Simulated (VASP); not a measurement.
Sr4Ti3BiO12 (a cell with a defect):

```
Sr Bi Ti O
1.0
     7.78282    0.00000    0.00000
     0.00000    7.78282    0.00000
     0.00000    0.00000    7.78282
Sr Bi Ti O
8 2 6 24
Cartesian
  7.6847 7.6870 0.0040
  7.6072 7.6089 3.8285
  7.6849 3.9700 7.7565
  7.6969 3.9877 3.8648
  3.9678 7.6809 7.7584
  3.9863 7.6990 3.8673
  4.0585 4.0616 7.7092
  3.9921 3.9964 3.9158
  1.9719 1.9760 1.9685
  1.9279 1.9319 5.8504
  1.9354 5.8085 1.8402
  1.9378 5.8733 5.7286
  5.8050 1.9368 1.8405
  5.8699 1.9404 5.7285
  5.8132 5.8145 1.9272
  5.8447 5.8474 5.8220
  2.3781 2.3959 0.0322
  1.4881 1.5010 3.8840
  1.9153 5.3860 0.0506
  1.9857 6.2776 3.9261
  5.3783 1.9168 0.0514
  6.2710 1.9865 3.9256
  5.8846 5.8863 7.7734
  5.7948 5.7976 3.8782
  7.6614 1.9835 1.5382
  7.6144 1.9494 6.3872
  7.7666 5.8300 1.9775
  7.7633 5.8536 5.7886
  4.0346 1.9486 2.5176
  4.0248 1.9184 5.4084
  3.9102 5.8273 1.8899
  3.9135 5.8488 5.8721
  1.9744 7.6678 1.5380
  1.9513 7.6196 6.3873
  1.9484 4.0404 2.5177
  1.9090 4.0298 5.4074
  5.8303 7.7695 1.9771
  5.8451 7.7661 5.7882
  5.8184 3.9122 1.8906
  5.8502 3.9159 5.8717
```

Base run:

| Item | Value |
| --- | --- |
| Program | VASP 6.6.1 |
| Functional | HSE06 |
| Potentials or basis | VASP PAW PBE potentials, release 64 (Sr_sv, Bi_d, Ti_sv, O) |
| Cutoff | 520 eV |
| k mesh | 1 × 1 × 1, shifted |
| Occupations | fermi-dirac, width 0.05 eV |
| Spin | no spin polarisation |

Its results: band gap on the k mesh 1.84 eV; pressure 14.1 GPa; largest force 0.434 eV/Å.

Task: The run is repeated on the same cell with these changes: functional from HSE06 to PBEsol. What comes out?

Result: Band gap on the k mesh 1.03 eV; pressure 13.7 GPa; largest force 0.068 eV/Å.

Caveats: the PAW data sets were made with another functional, which shifts forces and pressure a little; spin-orbit coupling is left out, which moves the levels of the heavy elements.

A k mesh can miss the band edges.

Wall times with 40 atoms in the input: PBEsol single point, 2.5 min; HSE06 single point, 17 min. They ran on one MPI rank of Intel Xeon 6975P-C (Granite Rapids). Launch command: `mpirun -np 1 vasp_std > vasp.out`. Each time covers all that its run computed. The hosts were shared with other jobs, which can slow a run.
